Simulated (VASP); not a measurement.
# TiC (Fm-3m) in VASP: single point with LDA

Aim: the single point of TiC with LDA.

Everything below comes from runs of VASP 6.6.1. Logs are shortened: lines on timing, memory, paths and dates and some standing lists are left out, and cuts for length are marked.

**1. The cell of the first run**

The structure is cubic, space group Fm-3m (No. 225). The conventional cell has a = 4.261 Å, b = 4.261 Å, c = 4.261 Å, α = 90.00°, β = 90.00°, γ = 90.00°. Ti (site symmetry m-3m) has 6 C at 2.13 Å within 2.8 Å. C (site symmetry m-3m) has 6 Ti at 2.13 Å within 2.8 Å.

**2. Single point, LDA**

Contents of INCAR:

```
SYSTEM = TiC
ALGO = Normal ; EDIFF = 1E-6
ENCUT = 600 ; GGA_COMPAT = .FALSE.
ISIF = 2 ; ISMEAR = 0
LASPH = .TRUE. ; LCHARG = .FALSE.
LREAL = .FALSE. ; LWAVE = .FALSE.
NBANDS = 15 ; NELM = 120
PREC = Accurate ; SIGMA = 0.1
```

Contents of KPOINTS:

```
k-points
0
G
  16 16 16
  0 0 0
```

Contents of POSCAR:

```
TiC
1.0
    0.0000000000      2.1303901220      2.1303901220
    2.1303901220      0.0000000000      2.1303901220
    2.1303901220      2.1303901220      0.0000000000
Ti C
1 1
Direct
    0.0000000000      0.0000000000      0.0000000000
    0.5000000000      0.5000000000      0.5000000000
```

Potentials or basis: VASP PAW LDA potentials, release 64 (Ti_sv, C).

Command:

```sh
$ cat potpaw_LDA.64/Ti_sv/POTCAR potpaw_LDA.64/C/POTCAR > POTCAR
$ mpirun -np 1 vasp_std > vasp.out
```

OUTCAR:

```text
SYSTEM = TiC
   EDIFF = 1E-6
   ENCUT = 600
   ISIF = 2
   ISMEAR = 0
   LASPH = .TRUE.
   LREAL = .FALSE.
   NELM = 120
   PREC = Accurate

 ion  position               nearest neighbor table
   1  0.000  0.000  0.000-   2 2.13   2 2.13   2 2.13   2 2.13   2 2.13   2 2.13
   2  0.500  0.500  0.500-   1 2.13   1 2.13   1 2.13   1 2.13   1 2.13   1 2.13

  LATTYP: Found a face centered cubic cell.
 ALAT       =     4.2607802440

  Lattice vectors:

 A1 = (   0.0000000000,   2.1303901220,   2.1303901220)
 A2 = (   2.1303901220,   0.0000000000,   2.1303901220)
 A3 = (   2.1303901220,   2.1303901220,   0.0000000000)

Analysis of symmetry for initial positions (statically):
=====================================================================
 Subroutine PRICEL returns:
 Original cell was already a primitive cell.

 Routine SETGRP: Setting up the symmetry group for a
 face centered cubic supercell.

 Subroutine GETGRP returns: Found 48 space group operations
 (whereof 48 operations were pure point group operations)
 out of a pool of 48 trial point group operations.

The static configuration has the point symmetry O_h .

Analysis of symmetry for dynamics (positions and initial velocities):
=====================================================================
 Subroutine PRICEL returns:
 Original cell was already a primitive cell.

 Routine SETGRP: Setting up the symmetry group for a
 face centered cubic supercell.

 Subroutine GETGRP returns: Found 48 space group operations
 (whereof 48 operations were pure point group operations)
 out of a pool of 48 trial point group operations.

The dynamic configuration has the point symmetry O_h .

 Subroutine INISYM returns: Found 48 space group operations
 (whereof 48 operations are pure point group operations),
 and found     1 'primitive' translations

----------------------------------------------------------------------------------------

                                     Primitive cell

  volume of cell :      19.3378

  direct lattice vectors                    reciprocal lattice vectors
     0.000000000  2.130390122  2.130390122    -0.234698798  0.234698798  0.234698798
     2.130390122  0.000000000  2.130390122     0.234698798 -0.234698798  0.234698798
     2.130390122  2.130390122  0.000000000     0.234698798  0.234698798 -0.234698798

  length of vectors
     3.012826604  3.012826604  3.012826604     0.406510242  0.406510242  0.406510242

  position of ions in fractional coordinates (direct lattice)
     0.000000000  0.000000000  0.000000000
     0.500000000  0.500000000  0.500000000

  ion indices of the primitive-cell ions
   primitive index   ion index
                 1           1
                 2           2

----------------------------------------------------------------------------------------

 KPOINTS: k-points

Automatic generation of k-mesh.
 Grid dimensions read from file:
 generate k-points for:   16   16   16

 Generating k-lattice:

  Cartesian coordinates                     Fractional coordinates (reciprocal lattice)
    -0.014668675  0.014668675  0.014668675     0.062500000  0.000000000  0.000000000
     0.014668675 -0.014668675  0.014668675     0.000000000  0.062500000  0.000000000
     0.014668675  0.014668675 -0.014668675     0.000000000  0.000000000  0.062500000

  Length of vectors
     0.025406890  0.025406890  0.025406890

  Shift w.r.t. Gamma in fractional coordinates (k-lattice)
     0.000000000  0.000000000  0.000000000

 Subroutine IBZKPT returns following result:
 ===========================================

 Found    145 irreducible k-points:

 Following reciprocal coordinates:
            Coordinates               Weight
  0.000000  0.000000  0.000000      1.000000
  0.062500  0.000000  0.000000      8.000000
  0.125000  0.000000  0.000000      8.000000
  0.187500  0.000000  0.000000      8.000000
  0.250000  0.000000  0.000000      8.000000
  0.312500  0.000000  0.000000      8.000000
[... 16 lines left out ...]
 -0.125000  0.062500  0.000000     24.000000
 -0.062500  0.062500  0.000000     12.000000
 [... further k-points ...]
   k-points           NKPTS =    145   k-points in BZ     NKDIM =    145   number of bands    NBANDS=     15
   number of dos      NEDOS =    301   number of ions     NIONS =      2
   total plane-waves  NPLWV =  13824
   dimension x,y,z NGX =    24 NGY =   24 NGZ =   24
   dimension x,y,z NGXF=    48 NGYF=   48 NGZF=   48
   ions per type =               1   1
   NGX,Y,Z   is equivalent  to a cutoff of  13.24, 13.24, 13.24 a.u.
   NGXF,Y,Z  is equivalent  to a cutoff of  26.49, 26.49, 26.49 a.u.
 SYSTEM =  TiC
   PREC   = accura    normal or accurate (medium, high low for compatibility)
   ISTART =      0    job   : 0-new  1-cont  2-samecut
   ICHARG =      2    charge: 1-file 2-atom 10-const
   ISPIN  =      1    spin polarized calculation?
   LNONCOLLINEAR =      F non collinear calculations
   LSORBIT =      F    spin-orbit coupling
   LASPH  =      T    aspherical Exc in radial PAW
   ENCUT  =  600.0 eV  44.10 Ry    6.64 a.u.   6.02  6.02  6.02*2*pi/ulx,y,z
   NELM   =    120;   NELMIN=  2; NELMDL= -5     # of ELM steps
   EDIFF  = 0.1E-05   stopping-criterion for ELM
   LREAL  =      F    real-space projection
   EDIFFG = 0.1E-04   stopping-criterion for IOM
   NSW    =      0    number of steps for IOM
   IBRION =     -1    ionic relax: 0-MD 1-quasi-New 2-CG
   NFREE  =      0    steps in history (QN), initial steepest desc. (CG)
   ISIF   =      2    stress and relaxation
   ISYM   =      2    0-nonsym 1-usesym 2-fastsym
   POTIM  = 0.5000    time-step for ionic-motion
   TEBEG  =    0.0;   TEEND  =   0.0 temperature during run
   PSTRESS=    0.0 pullay stress
   NELECT =      16.0000    total number of electrons
   NUPDOWN=      -1.0000    fix difference up-down
   EMIN   =  10.00;   EMAX   =-10.00  energy-range for DOS
   EFERMI =   0.00;   METHOD = LEGACY
   ISMEAR =     0;   SIGMA  =   0.10  broadening in eV -4-tet -1-fermi 0-gaus
   EFERMI_NEDOS =   21; number of points for ismear=-14 and -15
   IALGO  =     38    algorithm
   IMIX   =      4    mixing-type and parameters
     AMIX     =   0.40;   BMIX     =  1.00
     AMIX_MAG =   1.60;   BMIX_MAG =  1.00
  volume/ion in A,a.u.               =       9.67        65.25
  Fermi-wavevector in a.u.,A,eV,Ry     =   1.536900  2.904320 32.137811  2.362062
  Thomas-Fermi vector in A             =   2.643484
   LORBIT       =      0    0 simple, 1 ext, 2 COOP (PROOUT), +10 PAW based schemes
   GGA     = CA    functional components
   LHFCALC =     F    Hartree Fock is set to
   AEXX    =    0.0000 exact exchange contribution
   IVDW    =     0    specifies the selected vdW correction
   LEPSILON=     F    determine dielectric tensor
   LRPA    =     F    only Hartree local field effects (RPA)
 non-spin polarized calculation
 Gauss-broadening in eV      SIGMA  =   0.10
  energy-cutoff  :      600.00
  volume of cell :       19.34
 maximum number of plane-waves:       660
   NGX = 13   NGY = 13   NGZ = 13

 number of electron      16.0000003 magnetization

 Free energy of the ion-electron system (eV)
  ---------------------------------------------------
  ext. energy  EPLUGINS =         0.00000000
  ---------------------------------------------------
  free energy    TOTEN  =       -20.53986050 eV

  energy without entropy =      -20.53802339  energy(sigma->0) =      -20.53894194

 E-fermi :   9.8116     XC(G=0): -13.2319

 val. band max:        9.7950288817   @ k =   0.1250   0.0625   0.0000
 cond. band min:       9.8640271158   @ k =   0.5000   0.5000   0.0000
 fundamental gap:      0.0689982340
 Fermi energy:         9.8115903211

 k-point     1 :       0.0000    0.0000    0.0000
  band No.  band energies     occupation
      1     -45.9113      2.00000
      2     -22.2878      2.00000
      3     -22.2878      2.00000
      4     -22.2878      2.00000
      5      -2.6062      2.00000
      6      10.4744      0.00000
      7      10.4744      0.00000
      8      10.4744      0.00000
      9      11.5787      0.00000
     10      11.5787      0.00000
     11      11.5787      0.00000
     12      11.6459      0.00000
     13      11.6459      0.00000
     14      21.1763      0.00000
     15      24.0733      0.00000

 k-point     2 :       0.0625    0.0000    0.0000
  band No.  band energies     occupation
      1     -45.9076      2.00000
      2     -22.3123      2.00000
      3     -22.2900      2.00000
      4     -22.2900      2.00000
      5      -2.5112      2.00000
      6      10.0289      0.00212
      7      10.2874      0.00000
      8      10.2874      0.00000
      9      10.8765      0.00000
     10      10.8765      0.00000
     11      11.8262      0.00000
     12      12.6743      0.00000
     13      12.6743      0.00000
     14      21.3240      0.00000
     15      24.1379      0.00000

 k-point     3 :       0.1250    0.0000    0.0000
  band No.  band energies     occupation
      1     -45.8972      2.00000
      2     -22.3818      2.00000
      3     -22.2964      2.00000
      4     -22.2964      2.00000
      5      -2.2328      2.00000
      6       9.1406      2.00000
      7       9.5085      1.99998
      8       9.5085      1.99998
      9      10.9370      0.00000
     10      10.9370      0.00000
     11      12.1813      0.00000
     12      13.7974      0.00000
     13      13.7974      0.00000
     14      21.6752      0.00000
     15      24.2373      0.00000

 k-point     4 :       0.1875    0.0000    0.0000
  band No.  band energies     occupation
      1     -45.8816      2.00000
      2     -22.4844      2.00000
      3     -22.3058      2.00000
      4     -22.3058      2.00000
      5      -1.7889      2.00000
      6       8.1012      2.00000
      7       8.7130      2.00000
      8       8.7130      2.00000
      9      11.2395      0.00000
     10      11.2395      0.00000
     11      12.4959      0.00000
     12      14.9230      0.00000
     13      14.9230      0.00000
     14      21.8990      0.00000
     15      24.3326      0.00000
[... 307 lines left out ...]
 k-point    22 :      -0.1875    0.0625    0.0000
  band No.  band energies     occupation
      1     -45.8730      2.00000
      2     -22.5272      2.00000
      3     -22.3338      2.00000
      4     -22.3011      2.00000
      5      -1.5413      2.00000
      6       7.6313      2.00000
      7       8.2660      2.00000
      8       8.5322      2.00000
      9      11.1450      0.00000
     10      11.6940      0.00000
     11      12.7730      0.00000
     12      14.6788      0.00000
     13      15.9067      0.00000
     14      21.9854      0.00000
     15      24.3641      0.00000

 k-point    23 :      -0.1250    0.0625    0.0000
  band No.  band energies     occupation
      1     -45.8896      2.00000
      2     -22.4221      2.00000
      3     -22.3192      2.00000
      4     -22.2930      2.00000
      5      -2.0255      2.00000
      6       8.6569      2.00000
      7       8.9798      2.00000
      8       9.1710      2.00000
      9      10.8067      0.00000
     10      11.4235      0.00000
     11      12.5030      0.00000
     12      13.6538      0.00000
     13      14.8218      0.00000
     14      21.9087      0.00000
     15      24.2654      0.00000

 k-point    24 :      -0.0625    0.0625    0.0000
  band No.  band energies     occupation
      1     -45.9017      2.00000
      2     -22.3462      2.00000
      3     -22.3038      2.00000
      4     -22.2890      2.00000
      5      -2.3561      2.00000
      6       9.5793      1.99898
      7       9.7395      1.69228
      8       9.7879      1.26188
      9      10.5933      0.00000
     10      11.2496      0.00000
     11      12.1832      0.00000
     12      12.8193      0.00000
     13      13.7174      0.00000
     14      21.5499      0.00000
     15      24.2152      0.00000

 [... further k-points ...]

------------------------ aborting loop because EDIFF is reached ----------------------------------------

  FORCE on cell =-STRESS in cart. coord.  units (eV):
  Direction    XX          YY          ZZ          XY          YZ          ZX
  --------------------------------------------------------------------------------------
  -------------------------------------------------------------------------------------
  Total        0.0707284      0.0707284      0.0707284     -0.0000000      0.0000000     -0.0000000
  in kB        5.8599927      5.8599927      5.8599927     -0.0000000      0.0000000     -0.0000000
  external PRESSURE =       5.8599927 kB  Pullay stress =       0.0000000 kB

 VOLUME and BASIS-vectors are now :
 -----------------------------------------------------------------------------
  energy-cutoff  :      600.00
  volume of cell :       19.34
      direct lattice vectors                 reciprocal lattice vectors
     0.000000000  2.130390122  2.130390122    -0.234698798  0.234698798  0.234698798
     2.130390122  0.000000000  2.130390122     0.234698798 -0.234698798  0.234698798
     2.130390122  2.130390122  0.000000000     0.234698798  0.234698798 -0.234698798

 POSITION                                       TOTAL-FORCE (eV/Angst)
 -----------------------------------------------------------------------------------
      0.00000      0.00000      0.00000         0.000000      0.000000      0.000000
      2.13039      2.13039      2.13039         0.000000      0.000000     -0.000000
 -----------------------------------------------------------------------------------
    total drift:                                0.000000     -0.000000     -0.000000

  FREE ENERGIE OF THE ION-ELECTRON SYSTEM (eV)
  ---------------------------------------------------
  free  energy   TOTEN  =       -20.5398605042 eV

  energy  without entropy=      -20.5380233856  energy(sigma->0) =      -20.53894194
```

Wall time 56 s (1 thread of Intel Xeon 8259CL, shared host); peak memory 0.17 GiB.

What came out:

| Quantity | Value |
| --- | --- |
| Free energy | -20.5399 eV |
| Pressure | 0.6 GPa |
| Band gap on the k mesh | zero (bands 8 and 9 overlap by 1.07 eV) |

The gap in the log of VASP goes by the Fermi energy; the results here count the filled bands.